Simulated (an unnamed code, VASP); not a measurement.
## Two plane-wave programs on TaN

```
Ta N
1.0
     0.00000    2.28540    2.05354
     2.28540    0.00000    2.05354
     2.28540    2.28540    0.00000
Ta N
1 1
Direct
  0.50000 0.50000 0.50000
  0.00000 0.00000 0.00000
```

Change from the starting cell: mode 4 frozen in at +0.000 Å, strain +e along z and -e/2 along x and y -0.0700.

Alike in both runs: task single point; functional PBE; k mesh 18 × 18 × 18; occupations gaussian, width 0.15 eV; no spin polarisation.

|  | VASP | unnamed code |
| --- | --- | --- |
| version | VASP 6.6.1 | unnamed code |
| potentials or method | VASP PAW PBE potentials, release 64 (Ta_pv, N) | scalar-relativistic, plane waves, PAW |
| plane-wave cutoff (eV) | 520 | 520 |
| valence electrons in the cell | 16 | 18 |

The unnamed code gave:

```
gap on the k mesh at the Fermi level (eV)                     : none
pressure (GPa)                                                : 11.4
traceless stress, the component that is largest in VASP (GPa) : 46.64
```

Task: What did VASP give for the same quantities?

Result: gap on the k mesh at the Fermi level (eV): none; pressure (GPa): 12.5; traceless stress, the component that is largest in VASP (GPa): 47.19.

A gap of «none» marks a metal or a gap that the smearing closes. VASP's potentials hold 16 valence electrons a cell and the unnamed code's 18, so a difference there can come from the potentials and not from the codes.

Spin-orbit coupling is off throughout.

Run times:

|  | VASP | unnamed code |
| --- | --- | --- |
| wall time | not given | 14 s |
| run on | 1 core | 1 thread |
| processor | Intel Xeon 8259CL | Intel Xeon Platinum 8259CL (Skylake/Cascade Lake) |
| launch command | `mpirun -np 1 vasp_std > vasp.out` | `dft run input.yaml --threads 1 --pin off --max-ram 2048MiB --backend cpu --events-out ev --progress --plain --runs-dir out` |

Each run was timed once on a shared host, so it is rough. A time includes anything else that the run computed. The unnamed code was a development build.
